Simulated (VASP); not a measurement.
Wanted: the native input for a VASP 6.6.1 run.

- Task: single point
- Functional: PBE
- Potentials or basis: VASP PAW PBE potentials, release 64 (Mg, F)
- Cutoff: 600 eV
- k mesh: 11 × 11 × 11
- Occupations: fermi-dirac, width 0.08 eV
- Spin: no spin polarisation
- Dipole correction: no
- Further INCAR settings: ALGO = Normal; EDIFF = 1e-06; NBANDS = 15

The structure of MgF2 (fluorite type) lies in POSCAR:

```
MgF2
1.0
    0.0000000000      2.4483884130      2.4483884130
    2.4483884130      0.0000000000      2.4483884130
    2.4483884130      2.4483884130      0.0000000000
Mg F
1 2
Direct
    0.0000000000      0.0000000000      0.0000000000
    0.2500000000      0.2500000000      0.2500000000
    0.7500000000      0.7500000000      0.7500000000
```

These files were run (other wordings do the same):

INCAR

```
  ALGO = Normal
  EDIFF = 1E-6
  ENCUT = 600
  GGA = PE
  GGA_COMPAT = F
  ISIF = 2
  ISMEAR = -1
  LASPH = T
  LCHARG = F
  LREAL = F
  LWAVE = F
  NBANDS = 15
  NELM = 120
  PREC = Accurate
  SIGMA = 0.08
```

KPOINTS

```
k-points
0
Gamma
  11 11 11
```

Potentials or basis: VASP PAW PBE potentials, release 64 (Mg, F).

Run with:

```console
$ cat potpaw_PBE.64/Mg/POTCAR potpaw_PBE.64/F/POTCAR > POTCAR
$ mpirun -np 1 vasp_std > vasp.out
```

It gave:

```
Pressure               : 6.2 GPa
Band gap on the k mesh : 6.58 eV (least direct gap 7.26 eV)
```

Caveat: the cell stands under pressure; an odd mesh through Γ misses points on the zone boundary, where band edges can lie.

It took 47 s on 1 thread of Intel Xeon 8259CL, with other jobs on the host, peak memory 0.17 GiB.
